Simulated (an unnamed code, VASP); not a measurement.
**Two plane-wave programs on BaSn**

```
Ba Sn
1.0
     2.68307   -6.36291    0.00000
     2.68307    6.36291    0.00000
     0.00000    0.00000    4.71514
Ba Sn
2 2
Direct
  0.13558 0.86442 0.75000
  0.86442 0.13558 0.25000
  0.42794 0.57206 0.75000
  0.57206 0.42794 0.25000
```

Alike in both runs: task electric field gradients; functional LDA; k mesh 8 × 8 × 9; occupations fermi-dirac, width 0.03 eV; no spin polarisation.

|  | VASP | unnamed code |
| --- | --- | --- |
| version | VASP 6.6.1 | unnamed code |
| potentials or method | VASP PAW LDA potentials, release 64 (Ba_sv, Sn_d) | PAW with the unnamed code's default frozen-core files, scalar-relativistic |
| plane-wave cutoff (eV) | 520 | 420 |
| valence electrons in the cell | 48 | 48 |

|  | VASP | unnamed code | unnamed code less VASP |
| --- | --- | --- | --- |
| pressure (GPa) | -2.4 | -2.7 | -0.22 |
| traceless stress, the component that is largest in VASP (GPa) | 0.15 | 0.13 | -0.016 |
| rms of the force components (eV/Å) | 0.033 | 0.043 | +0.0106 |
| size of Vzz on the site where it differs most (V/Å²) | 168.9 | 180.1 | +11.17 |

LDA's correlation is that of Perdew and Zunger in VASP and of Perdew and Wang (1992) in the unnamed code. Atom by atom the forces differ by 0.012 eV/Å (rms over components).

Spin-orbit coupling is off throughout.
